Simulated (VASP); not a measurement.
Input of a VASP 6.6.1 run:

INCAR

```
  ALGO = Normal
  DIPOL = 0.5 0.5 0.289
  EDIFF = 1E-6
  ENCUT = 400
  GGA = PE
  GGA_COMPAT = F
  IDIPOL = 3
  ISIF = 2
  ISMEAR = 0
  IVDW = 12
  LASPH = T
  LCHARG = F
  LDIPOL = T
  LREAL = F
  LWAVE = F
  NBANDS = 22
  NELM = 120
  NELMDL = -8
  PREC = Accurate
  SIGMA = 0.03
```

Contents of KPOINTS:

```
k-points
0
Gamma
  12 12 1
```

POSCAR

```
Sb
1.0
    4.0685005379      0.0000000000      0.0000000000
   -2.0342502689      3.5234248211      0.0000000000
    0.0000000000      0.0000000000     27.1000000030
Sb
2
Direct
    0.3333333333      0.6666666667      0.2583030261
    0.6666666667      0.3333333333      0.3191877487
```

Potentials or basis: VASP PAW PBE potentials, release 64 (Sb_d_GW).

Command:

```console
$ cat potpaw_PBE.64/Sb_d_GW/POTCAR > POTCAR
$ mpirun -np 1 vasp_std > vasp.out
```

(1) Predict the largest force.

(2) Estimate the dispersion energy per atom.

(3) What does it give for the band gap on the k mesh?

Results:

(1) 0.003 eV/Å.

(2) -0.237 eV.

(3) 1.18 eV (least direct gap 1.66 eV).

Caveat: spin-orbit coupling is left out, which moves the levels of the heavy elements.

Timing: the PBE+D3(BJ) single point behind this (2 atoms in its input) took 3 min (wall time) on one MPI rank of Intel Xeon Platinum 8259CL (Skylake/Cascade Lake). The host was shared with other jobs.
